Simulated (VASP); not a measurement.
# EuN3H6 in VASP: single point with PBE+U

Aim: the single point of EuN3H6 with PBE+U.

Everything below comes from runs of VASP 6.6.1. Logs are shortened: lines on timing, memory, paths and dates and some standing lists are left out, and cuts for length are marked.

## (1) The cell of the first run

The cell holds a molecule in a box, 10 atoms: a = 13.970 Å, b = 14.700 Å, c = 9.640 Å, α = 90.00°, β = 90.00°, γ = 90.00°.

## (2) Single point, PBE+U, collinear spin, ferromagnetic start

Input file INCAR:

```
SYSTEM = EuH6N3
PREC     = Accurate       ! precision mode
ENCUT    = 640            ! plane-wave cutoff, eV
EDIFF    = 1E-6           ! SCF threshold, eV
ISMEAR   = 0              ! smearing method
SIGMA    = 0.01           ! smearing width, eV
LREAL    = .FALSE.        ! projectors in reciprocal space
LASPH    = .TRUE.         ! aspherical terms in the spheres
NELM     = 300            ! most SCF steps
ALGO     = All            ! electronic algorithm
ISIF     = 2              ! what is computed and relaxed
LWAVE    = .FALSE.        ! write WAVECAR
LCHARG   = .FALSE.        ! write CHGCAR
ISPIN    = 2              ! spin polarisation
MAGMOM   = 6 0 0 0 0 0 0 0 0 0 ! initial moments
LORBIT   = 11             ! projections on sites
LMAXMIX  = 6              ! l up to which the mixer works
LDAU     = .TRUE.         ! DFT+U
LDAUTYPE = 2            
LDAUL    = 3 -1 -1        ! shell
LDAUU    = 5 0 0          ! U, eV
LDAUJ    = 0 0 0        
LDAUPRINT= 1            
GGA      = PE             ! functional
NBANDS   = 34             ! bands
GGA_COMPAT= .FALSE.      
NELMDL   = -8           
ISEARCH  = 1
```

Input file KPOINTS:

```
Automatic mesh
0
G
  1 1 1
  0 0 0
```

Input file POSCAR:

```
EuH6N3
1.0
   13.9700000000      0.0000000000      0.0000000000
    0.0000000000     14.7000000000      0.0000000000
    0.0000000000      0.0000000000      9.6400000000
Eu N H
1 3 6
Direct
    0.4738468100      0.4996619000      0.5086244800
    0.6330164600      0.5004326500      0.5024232400
    0.3949205400      0.6305959200      0.5260394200
    0.3946385100      0.3696006800      0.4804263500
    0.6776249100      0.5554795900      0.5095404600
    0.6776356500      0.4457285700      0.4907956400
    0.4245118100      0.6941122400      0.5330529000
    0.3225347200      0.6412761900      0.5264149400
    0.3221188300      0.3600204100      0.4767188800
    0.4232619900      0.3061224500      0.4668049800
```

Potentials or basis: VASP PAW PBE potentials, release 64 (Eu, N, H).

Launch:

```sh
$ cat potpaw_PBE.64/Eu/POTCAR potpaw_PBE.64/N/POTCAR potpaw_PBE.64/H/POTCAR > POTCAR
$ mpirun -np 4 vasp_gam > vasp.out
```

OUTCAR:

```text
SYSTEM = EuH6N3
   PREC = Accurate
   ENCUT = 640
   EDIFF = 1E-6
   ISMEAR = 0
   LREAL = .FALSE.
   LASPH = .TRUE.
   NELM = 300
   ISIF = 2
   ISPIN = 2
   LORBIT = 11
   GGA = PE
   NELMDL = -8

 ion  position               nearest neighbor table
   1  0.474  0.500  0.509-   2 2.22   3 2.22   4 2.23
   2  0.633  0.500  0.502-   6 1.02   5 1.02   1 2.22
   3  0.395  0.631  0.526-   7 1.02   8 1.02   1 2.22
   4  0.395  0.370  0.480-   9 1.02  10 1.02   1 2.23
   5  0.678  0.555  0.510-   2 1.02
   6  0.678  0.446  0.491-   2 1.02
   7  0.425  0.694  0.533-   3 1.02
   8  0.323  0.641  0.526-   3 1.02
   9  0.322  0.360  0.477-   4 1.02
  10  0.423  0.306  0.467-   4 1.02

  LATTYP: Found a simple orthorhombic cell.
 ALAT       =     9.6400000000
 B/A-ratio  =     1.4491701245
 C/A-ratio  =     1.5248962656

  Lattice vectors:

 A1 = (   0.0000000000,   0.0000000000,   9.6400000000)
 A2 = (  13.9700000000,   0.0000000000,   0.0000000000)
 A3 = (   0.0000000000,  14.7000000000,   0.0000000000)

Analysis of symmetry for initial positions (statically):
=====================================================================
 Subroutine PRICEL returns:
 Original cell was already a primitive cell.

 Routine SETGRP: Setting up the symmetry group for a
 simple orthorhombic supercell.

 Subroutine GETGRP returns: Found  1 space group operations
 (whereof  1 operations were pure point group operations)
 out of a pool of  8 trial point group operations.

The static configuration has the point symmetry C_1 .

Analysis of symmetry for dynamics (positions and initial velocities):
=====================================================================
 Subroutine PRICEL returns:
 Original cell was already a primitive cell.

 Routine SETGRP: Setting up the symmetry group for a
 simple orthorhombic supercell.

 Subroutine GETGRP returns: Found  1 space group operations
 (whereof  1 operations were pure point group operations)
 out of a pool of  8 trial point group operations.

The dynamic configuration has the point symmetry C_1 .

Analysis of structural, dynamic, and magnetic symmetry:
=====================================================================
 Subroutine PRICEL returns:
 Original cell was already a primitive cell.

 Routine SETGRP: Setting up the symmetry group for a
 simple orthorhombic supercell.

 Subroutine GETGRP returns: Found  1 space group operations
 (whereof  1 operations were pure point group operations)
 out of a pool of  8 trial point group operations.

The overall configuration has the point symmetry C_1 .

 Subroutine INISYM returns: Found  1 space group operations
 (whereof  1 operations are pure point group operations),
 and found     1 'primitive' translations

----------------------------------------------------------------------------------------

                                     Primitive cell

  volume of cell :    1979.6608

  direct lattice vectors                    reciprocal lattice vectors
[... 133 lines left out ...]
  0.0003 -0.0013 -0.0026  0.0101 -0.0001  0.9921  0.0093
 -0.0072  0.0505  0.1099 -0.3838  0.0008  0.0093  0.6407

spin component  2

  0.0030  0.0000  0.0001  0.0001 -0.0000 -0.0002  0.0000
  0.0000  0.0048  0.0002 -0.0002 -0.0004  0.0001 -0.0018
  0.0001  0.0002  0.0069 -0.0003  0.0000  0.0004 -0.0004
  0.0001 -0.0002 -0.0003  0.0078  0.0000  0.0001  0.0012
 -0.0000 -0.0004  0.0000  0.0000  0.0068 -0.0001 -0.0002
 -0.0002  0.0001  0.0004  0.0001 -0.0001  0.0047 -0.0001
  0.0000 -0.0018 -0.0004  0.0012 -0.0002 -0.0001  0.0175

 occupancies and eigenvectors

  o =  0.0030  v =  0.0000  0.0000  0.0000  0.0000  0.0000  0.0000  0.0000  0.9918 -0.0272 -0.0275 -0.0142  0.0059  0.1209 -0.0057      0.0000  0.0000  0.0000  0.0000  0.0000  0.0000  0.0000  0.0000  0.0000  0.0000  0.0000  0.0000  0.0000  0.0000
  o =  0.0045  v =  0.0000  0.0000  0.0000  0.0000  0.0000  0.0000  0.0000  0.0505  0.9549 -0.0091 -0.0013  0.1622 -0.2030  0.1340      0.0000  0.0000  0.0000  0.0000  0.0000  0.0000  0.0000  0.0000  0.0000  0.0000  0.0000  0.0000  0.0000  0.0000
  o =  0.0046  v =  0.0000  0.0000  0.0000  0.0000  0.0000  0.0000  0.0000 -0.1168  0.1911 -0.1772 -0.0411  0.0701  0.9544  0.0310      0.0000  0.0000  0.0000  0.0000  0.0000  0.0000  0.0000  0.0000  0.0000  0.0000  0.0000  0.0000  0.0000  0.0000
  o =  0.0069  v =  0.0000  0.0000  0.0000  0.0000  0.0000  0.0000  0.0000 -0.0077 -0.1785 -0.1370 -0.0812  0.9687 -0.0651 -0.0067      0.0000  0.0000  0.0000  0.0000  0.0000  0.0000  0.0000  0.0000  0.0000  0.0000  0.0000  0.0000  0.0000  0.0000
  o =  0.0069  v =  0.0000  0.0000  0.0000  0.0000  0.0000  0.0000  0.0000 -0.0083 -0.0152 -0.9374 -0.2524 -0.1681 -0.1702 -0.0095      0.0000  0.0000  0.0000  0.0000  0.0000  0.0000  0.0000  0.0000  0.0000  0.0000  0.0000  0.0000  0.0000  0.0000
  o =  0.0077  v =  0.0000  0.0000  0.0000  0.0000  0.0000  0.0000  0.0000  0.0065  0.0077 -0.2624  0.9553  0.0430 -0.0073 -0.1287      0.0000  0.0000  0.0000  0.0000  0.0000  0.0000  0.0000  0.0000  0.0000  0.0000  0.0000  0.0000  0.0000  0.0000
  o =  0.0179  v =  0.0000  0.0000  0.0000  0.0000  0.0000  0.0000  0.0000 -0.0033  0.1369  0.0378 -0.1236  0.0137  0.0048 -0.9820      0.0000  0.0000  0.0000  0.0000  0.0000  0.0000  0.0000  0.0000  0.0000  0.0000  0.0000  0.0000  0.0000  0.0000
  o =  0.1831  v = -0.0135  0.0948  0.2049 -0.7157  0.0016  0.0174 -0.6605  0.0000  0.0000  0.0000  0.0000  0.0000  0.0000  0.0000      0.0000  0.0000  0.0000  0.0000  0.0000  0.0000  0.0000  0.0000  0.0000  0.0000  0.0000  0.0000  0.0000  0.0000
  o =  0.9922  v =  0.0023  0.9569 -0.0460 -0.0147  0.1602 -0.1959  0.1342  0.0000  0.0000  0.0000  0.0000  0.0000  0.0000  0.0000      0.0000  0.0000  0.0000  0.0000  0.0000  0.0000  0.0000  0.0000  0.0000  0.0000  0.0000  0.0000  0.0000  0.0000
  o =  0.9923  v =  0.1604 -0.1642  0.1835  0.0318 -0.1017 -0.9494 -0.0296  0.0000  0.0000  0.0000  0.0000  0.0000  0.0000  0.0000      0.0000  0.0000  0.0000  0.0000  0.0000  0.0000  0.0000  0.0000  0.0000  0.0000  0.0000  0.0000  0.0000  0.0000
  o =  0.9927  v = -0.9865 -0.0208  0.0500  0.0304 -0.0235 -0.1497 -0.0043  0.0000  0.0000  0.0000  0.0000  0.0000  0.0000  0.0000      0.0000  0.0000  0.0000  0.0000  0.0000  0.0000  0.0000  0.0000  0.0000  0.0000  0.0000  0.0000  0.0000  0.0000
  o =  0.9937  v =  0.0125  0.1887  0.1460  0.0567 -0.9639  0.1025  0.0110  0.0000  0.0000  0.0000  0.0000  0.0000  0.0000  0.0000      0.0000  0.0000  0.0000  0.0000  0.0000  0.0000  0.0000  0.0000  0.0000  0.0000  0.0000  0.0000  0.0000  0.0000
  o =  0.9937  v =  0.0249  0.0494  0.9311  0.2625  0.1841  0.1643  0.0157  0.0000  0.0000  0.0000  0.0000  0.0000  0.0000  0.0000      0.0000  0.0000  0.0000  0.0000  0.0000  0.0000  0.0000  0.0000  0.0000  0.0000  0.0000  0.0000  0.0000  0.0000
  o =  0.9949  v = -0.0125 -0.0997  0.1774 -0.6430 -0.0215  0.0072  0.7378  0.0000  0.0000  0.0000  0.0000  0.0000  0.0000  0.0000      0.0000  0.0000  0.0000  0.0000  0.0000  0.0000  0.0000  0.0000  0.0000  0.0000  0.0000  0.0000  0.0000  0.0000

 number of electron      38.0000001 magnetization       5.9999998

 Free energy of the ion-electron system (eV)
  ---------------------------------------------------
  ext. energy  EPLUGINS =         0.00000000
  ---------------------------------------------------
  free energy    TOTEN  =       -58.15735030 eV

  energy without entropy =      -58.15735030  energy(sigma->0) =      -58.15735030

 E-fermi :  -4.6670     XC(G=0):  -0.9525

 val. band max:       -4.7676057712   @ k =   0.0000   0.0000   0.0000
 cond. band min:      -4.0570587070   @ k =   0.0000   0.0000   0.0000
 fundamental gap:      0.7105470642
 Fermi energy:        -4.6669581554

 spin component 1

 k-point     1 :       0.0000    0.0000    0.0000
  band No.  band energies     occupation
      1     -45.8779      1.00000
      2     -24.5070      1.00000
      3     -24.5028      1.00000
      4     -24.5020      1.00000
      5     -19.0606      1.00000
      6     -18.7921      1.00000
[... 23 lines left out ...]
     30       0.3945      0.00000
     31       0.5708      0.00000
 Fermi energy:        -4.6669581554

 spin component 2

 k-point     1 :       0.0000    0.0000    0.0000
  band No.  band energies     occupation
      1     -43.0902      1.00000
      2     -22.7109      1.00000
      3     -22.7040      1.00000
      4     -22.5516      1.00000
      5     -19.1291      1.00000
      6     -18.7247      1.00000
[... 23 lines left out ...]
     30       0.9958      0.00000
     31       1.0598      0.00000
 [bands above 31 left out]

------------------------ aborting loop because EDIFF is reached ----------------------------------------

  FORCE on cell =-STRESS in cart. coord.  units (eV):
  Direction    XX          YY          ZZ          XY          YZ          ZX
  --------------------------------------------------------------------------------------
  -------------------------------------------------------------------------------------
  Total        0.0881236      0.0937710     -0.0904512     -0.0135078      0.0267910     -0.0032880
  in kB        0.0713201      0.0758906     -0.0732039     -0.0109322      0.0216825     -0.0026610
  external PRESSURE =       0.0246689 kB  Pullay stress =       0.0000000 kB

 VOLUME and BASIS-vectors are now :
 -----------------------------------------------------------------------------
  energy-cutoff  :      640.00
  volume of cell :     1979.66
      direct lattice vectors                 reciprocal lattice vectors
    13.970000000  0.000000000  0.000000000     0.071581961  0.000000000  0.000000000
     0.000000000 14.700000000  0.000000000     0.000000000  0.068027211  0.000000000
     0.000000000  0.000000000  9.640000000     0.000000000  0.000000000  0.103734440

 POSITION                                       TOTAL-FORCE (eV/Angst)
 -----------------------------------------------------------------------------------
      6.61964      7.34503      4.90314        -0.008142      0.000986     -0.057037
      8.84324      7.35636      4.84336         0.125781     -0.010544      0.087379
      5.51704      9.26976      5.07102        -0.055211      0.079326      0.090115
      5.51310      5.43313      4.63131        -0.053153     -0.113143      0.075516
      9.46642      8.16555      4.91197        -0.028034      0.018446     -0.031160
      9.46657      6.55221      4.73127        -0.023756     -0.012806     -0.038256
      5.93043     10.20345      5.13863         0.023817      0.009857     -0.028605
      4.50581      9.42676      5.07464        -0.003110     -0.026701     -0.036118
      4.50000      5.29230      4.59557        -0.006981      0.038876     -0.030458
      5.91297      4.50000      4.50000         0.028789      0.015702     -0.031375
 -----------------------------------------------------------------------------------
    total drift:                               -0.001231     -0.000781      0.000237

  FREE ENERGIE OF THE ION-ELECTRON SYSTEM (eV)
  ---------------------------------------------------
  free  energy   TOTEN  =       -58.1573502963 eV

  energy  without entropy=      -58.1573502963  energy(sigma->0) =      -58.15735030

 total charge

# of ion       s       p       d       f       tot
--------------------------------------------------
    1        2.047   5.727   0.664   6.185  14.623
    2        1.231   2.620   0.000   0.000   3.851
    3        1.231   2.621   0.000   0.000   3.851
    4        1.231   2.620   0.000   0.000   3.851
    5        0.637   0.083   0.000   0.000   0.720
    6        0.637   0.083   0.000   0.000   0.720
    7        0.638   0.083   0.000   0.000   0.721
    8        0.637   0.083   0.000   0.000   0.720
    9        0.637   0.083   0.000   0.000   0.720
   10        0.637   0.083   0.000   0.000   0.720
--------------------------------------------------
tot          9.563  14.085   0.664   6.185  30.497

 magnetization (x)

# of ion       s       p       d       f       tot
--------------------------------------------------
    1       -0.010  -0.103   0.097   6.086   6.069
    2       -0.006  -0.054   0.000   0.000  -0.059
    3       -0.006  -0.055   0.000   0.000  -0.060
    4       -0.006  -0.055   0.000   0.000  -0.060
    5        0.000  -0.001   0.000   0.000  -0.000
    6        0.000  -0.001   0.000   0.000  -0.000
    7        0.000  -0.001   0.000   0.000  -0.000
    8        0.000  -0.001   0.000   0.000  -0.000
    9        0.000  -0.001   0.000   0.000  -0.000
   10        0.000  -0.001   0.000   0.000  -0.000
--------------------------------------------------
tot         -0.024  -0.272   0.097   6.086   5.887
```

Wall time 7.1 min (4 MPI ranks of Intel Xeon Platinum 8375C at 2.90GHz (Ice Lake), shared host); peak memory 0.94 GiB.

Results:

- Free energy: -58.1574 eV
- Largest force: 0.154 eV/Å
- Gap between the frontier levels: 0.71 eV
- Net moment: 6.00 μB per cell
- Site moments: Eu +6.07; N -0.06; H -0.00 μB
- Valence electrons inside the program's atomic spheres: Eu 14.62; N 3.85; H 0.72

Forces on the atoms (eV/Å):
```
Eu  -0.008  0.001 -0.057
N    0.126 -0.011  0.087
N   -0.055  0.079  0.090
N   -0.053 -0.113  0.076
H   -0.028  0.018 -0.031
H   -0.024 -0.013 -0.038
H    0.024  0.010 -0.029
H   -0.003 -0.027 -0.036
H   -0.007  0.039 -0.030
H    0.029  0.016 -0.031
```

Eigenvalues of the final occupation matrices:
| site | spin | trace | eigenvalues |
| --- | --- | --- | --- |
| site 1 f | 1 | 6.14 | 0.18 0.99 0.99 0.99 0.99 0.99 0.99 |
| site 1 f | 2 | 0.05 | 0.00 0.00 0.00 0.01 0.01 0.01 0.02 |

Caveat: spin-orbit coupling is left out, which moves the levels of the heavy elements. The state reached can hang on the start; a lower one may exist.
